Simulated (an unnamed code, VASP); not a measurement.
ZnO in VASP and in the unnamed code

Contents of INCAR:

```
SYSTEM = ZnO
PREC     = Accurate       ! precision mode
ENCUT    = 520            ! plane-wave cutoff, eV
EDIFF    = 1E-6           ! SCF threshold, eV
ISMEAR   = 0              ! smearing method
SIGMA    = 0.05           ! smearing width, eV
LREAL    = .FALSE.        ! projectors in reciprocal space
LASPH    = .TRUE.         ! aspherical terms in the spheres
NELM     = 120            ! most SCF steps
ALGO     = Normal         ! electronic algorithm
ISIF     = 2              ! what is computed and relaxed
LWAVE    = .FALSE.        ! write WAVECAR
LCHARG   = .FALSE.        ! write CHGCAR
LDIPOL   = .TRUE.       
IDIPOL   = 3            
DIPOL    = 0.5 0.5 0.377
GGA      = PE             ! functional
IVDW     = 12             ! dispersion correction
NBANDS   = 26             ! bands
GGA_COMPAT= .FALSE.      
NELMDL   = -8
```

KPOINTS

```
regular mesh
0
G
  9 9 1
  0 0 0
```

Contents of POSCAR:

```
ZnO
1.0
    3.2718507653      0.0000000000      0.0000000000
   -1.6359253827      2.8335058801      0.0000000000
    0.0000000000      0.0000000000     17.5000000000
Zn O
2 2
Direct
    0.3333333333      0.6666666667      0.2571428571
    0.3333333333      1.1666666667      0.4971428571
    0.6666666667      0.3333333333      0.2571428571
    0.0000000000      1.5000000000      0.4971428571
```

Input for the unnamed code:

```yaml
crystal:
  lattice:
    - [3.2718507653, 0.0, 0.0]
    - [-1.6359253827, 2.8335058801, 0.0]
    - [0.0, 0.0, 17.5]
  atoms:
    - { symbol: Zn, position: [0.3333333333, 0.6666666667, 0.2571428571] }
    - { symbol: O, position: [0.6666666667, 0.3333333333, 0.2571428571] }
    - { symbol: Zn, position: [0.3333333333, 1.1666666667, 0.4971428571] }
    - { symbol: O, position: [0.0, 1.5, 0.4971428571] }
basis:
  ecutwfc: 420
kpoints:
  mp_grid: { grid: [9, 9, 1] }
hamiltonian:
  xc: pbe
  pseudopotentials: { kind: paw, paw: { folder: soft_1 } }
  dispersion: d3bj
scf:
  occupations: { method: gaussian, width: 0.05 }
output:
  forces: true
  eigenvalues: true
efield:
  axis: 3
  dipole_correction: true
  ramp_width: 0.04
```

Alike in both runs: task single point; functional PBE; dispersion D3(BJ); k mesh 9 × 9 × 1; occupations gaussian, width 0.05 eV; no spin polarisation.

|  | VASP | unnamed code |
| --- | --- | --- |
| version | VASP 6.6.1 | unnamed code |
| potentials or method | VASP PAW PBE potentials, release 64 (Zn, O), cutoff 520 eV | scalar-relativistic, plane waves, PAW |
| valence electrons in the cell | 36 | 36 |

```csv
,VASP,unnamed code,unnamed code less VASP
gap on the k mesh at the Fermi level (eV),1.35,1.34,-0.009
least direct gap on the mesh (eV),1.35,1.34,-0.009
rms of the force components (eV/Å),0.029,0.029,-0.0002
```

Run times:

|  | VASP | unnamed code |
| --- | --- | --- |
| wall time | not given | 5.6 s |
| run on | 1 core | 1 thread |
| processor | Intel Xeon 8259CL | Intel Xeon 6975P-C (Granite Rapids) |
| launch command | `mpirun -np 1 vasp_std > vasp.out` | `dft run input.yaml --threads 1 --pin off --max-ram 3072MiB --backend cpu --events-out ev --progress --plain --runs-dir out` |

Each time is that of a single run on a shared host, so it is rough. A run may also have computed things that aren't shown. The unnamed code was a development build. These times show the scale of the cost.
